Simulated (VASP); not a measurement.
**Cr: single point with HSE06**

The system is Cr.

```
Cr
1.0
    -1.48445    1.48445    1.48445
     1.48445   -1.48445    1.48445
     1.48445    1.48445   -1.48445
Cr
1
Direct
  0.00000 0.00000 0.00000
```

```yaml
Program: VASP 6.6.1
Task: single point
Functional: HSE06
Potentials_or_basis: VASP PAW PBE potentials, release 64 (Cr_pv)
Cutoff: 400 eV
k_mesh: 6 × 6 × 6
Occupations: fermi-dirac, width 0.05 eV
Spin: collinear spin, ferromagnetic start
Starting_moments: "[3.0] μB"
Dipole_correction: no
Grid_for_exact_exchange_PRECFOCK: Normal
Further_INCAR_settings: ALGO = Normal; EDIFF = 1e-06; NBANDS = 16
Share_of_exact_exchange: 0.25
Screening_parameter: 0.2079 1/Å
```

```
Pressure                                              : -35.7 GPa
Band gap on the k mesh                                : zero (filled and empty bands overlap)
Net moment                                            : 0.00 μB per cell
Valence electrons inside the program's atomic spheres : Cr 10.85
```

Levels at points of the mesh, in eV from the Fermi level:
Spin up:
```tsv
k point	band 3	band 4	band 5	band 6	band 7	band 8	band 9	band 10
(0.00, 0.00, 0.00)	-46.87	-8.88	-1.73	-1.73	-1.73	1.87	1.87	9.07
(0.50, 0.00, 0.00)	-46.85	-5.00	-3.23	0.38	1.54	2.04	2.38	8.73
(0.50, 0.50, 0.50)	-47.34	-4.27	-4.27	2.06	2.06	2.06	9.03	10.04
```
Spin down:
```tsv
k point	band 2	band 3	band 4	band 5	band 6	band 7	band 8	band 9	band 10	band 11
(0.00, 0.00, 0.00)	-46.87	-46.87	-8.88	-1.73	-1.73	-1.73	1.87	1.87	9.07	22.17
(0.50, 0.00, 0.00)	-47.08	-46.85	-5.00	-3.23	0.38	1.54	2.04	2.38	8.73	9.53
(0.50, 0.50, 0.50)	-47.34	-47.34	-4.27	-4.27	2.06	2.06	2.06	9.03	10.04	10.04
```

Run time: 48 min on 1 thread of Oxide Virtual Turin-like Processor (shared host), peak memory 0.19 GiB.

Caveat: the k points lie up to 0.50 Å⁻¹ apart, too coarse for converged energies and pressures of a metal; the moments typed at the start vanished in this run; the PAW data sets were made with another functional, which shifts forces and pressure a little.
